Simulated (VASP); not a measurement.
Here is a VASP 6.6.1 calculation.

Contents of INCAR:

```
PREC = Accurate ; ENCUT = 600
EDIFF = 1E-8 ; ISMEAR = 0
SIGMA = 0.2 ; LREAL = False
LASPH = True ; NELM = 120
ALGO = Normal ; ISIF = 2
LWAVE = False ; LCHARG = True
GGA = PE ; NBANDS = 11
IBRION = 8 ; NSW = 1
GGA_COMPAT = False
```

KPOINTS

```
regular mesh
0
Gamma
  8 8 6
```

The input POSCAR:

```
MgB2
1.0
    3.0700000000      0.0000000000      0.0000000000
   -1.5350000000      2.6586979896      0.0000000000
    0.0000000000      0.0000000000      3.5200000000
Mg B
1 2
Direct
    0.0000000000      0.0000000000      0.0000000000
    0.3333333333      0.6666666667      0.5000000000
    0.6666666667      0.3333333333      0.5000000000
```

Potentials or basis: VASP PAW PBE potentials, release 64 (Mg, B).

Command:

```bash
$ cat potpaw_PBE.64/Mg/POTCAR potpaw_PBE.64/B/POTCAR > POTCAR
$ mpirun -np 1 vasp_std > vasp.out
```

**Question.** Predict the highest phonon frequency at Γ.

**Answer.** 688 cm⁻¹.

Phonon frequencies in cm⁻¹ (negative: imaginary):
```tsv
q point	frequencies
(0.000, 0.000, 0.000)	0 0 0 334 334 401 501 501 688
```

Timing: the PBE phonon run behind this needed 2.7 min of wall time on one MPI rank of Intel Xeon 8481C. The host was shared with other jobs.
